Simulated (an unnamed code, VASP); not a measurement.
**Two plane-wave programs on H2C18O**

```
C O H
1.0
     7.39800    0.00000    0.00000
    -3.69900    6.40686    0.00000
     0.00000    0.00000   11.00000
C O H
18 1 2
Cartesian
  0.0372 0.0924 0.7953
  1.2679 0.8039 0.7958
  -1.2088 2.2338 0.7946
  0.0376 2.9540 0.7947
  -2.4300 4.3781 0.7933
  -1.2085 5.0818 0.7909
  2.4903 0.0982 0.7928
  3.7386 0.8186 0.7908
  1.2690 2.2438 0.7955
  2.4900 2.9484 0.7947
  0.0387 4.3634 0.7930
  1.2693 5.0740 0.7936
  4.9690 0.1072 0.7924
  6.1887 0.8125 0.7943
  3.7371 2.2285 0.7932
  4.9686 2.9387 0.7939
  2.4897 4.3695 0.7948
  3.7367 5.0891 0.7943
  3.2862 -0.6032 3.7816
  3.4281 0.1740 4.3454
  2.8042 -0.2641 3.0048
```

Alike in both runs: functional LDA; k mesh 2 × 2 × 1; occupations gaussian, width 0.02 eV; no spin polarisation.

The unnamed code relaxed the structure, and its values are those at the end. VASP's run is a single point on that final structure, the one shown.

|  | VASP | unnamed code |
| --- | --- | --- |
| version | VASP 6.6.1 | unnamed code |
| potentials or method | VASP PAW LDA potentials, release 64 (C, O, H) | scalar-relativistic, plane waves, PAW |
| plane-wave cutoff (eV) | 520 | 420 |
| valence electrons in the cell | 80 | 80 |

VASP gave:

| Quantity | Value |
| --- | --- |
| rms of the force components (eV/Å) | 0.042 |

Question: Which values does the unnamed code return?

Answer: rms of the force components (eV/Å): 0.007.

LDA's correlation is that of Perdew and Zunger in VASP and of Perdew and Wang (1992) in the unnamed code.

The k mesh is coarse, so the values compare programs but aren't converged.

How long it took:

- unnamed code: 10 min of wall time on 1 thread of an Intel Xeon at 2.5 GHz (Skylake/Cascade Lake), started by `dft run input.yaml --threads 1 --pin off --max-ram 3072MiB --backend cpu --events-out ev --progress --plain --runs-dir out`.

Each time is that of a single run on a host shared with other jobs, which can slow it. The unnamed code's time covers its whole relaxation, of 51 steps. The unnamed code was a development build. These times show the scale of the cost.
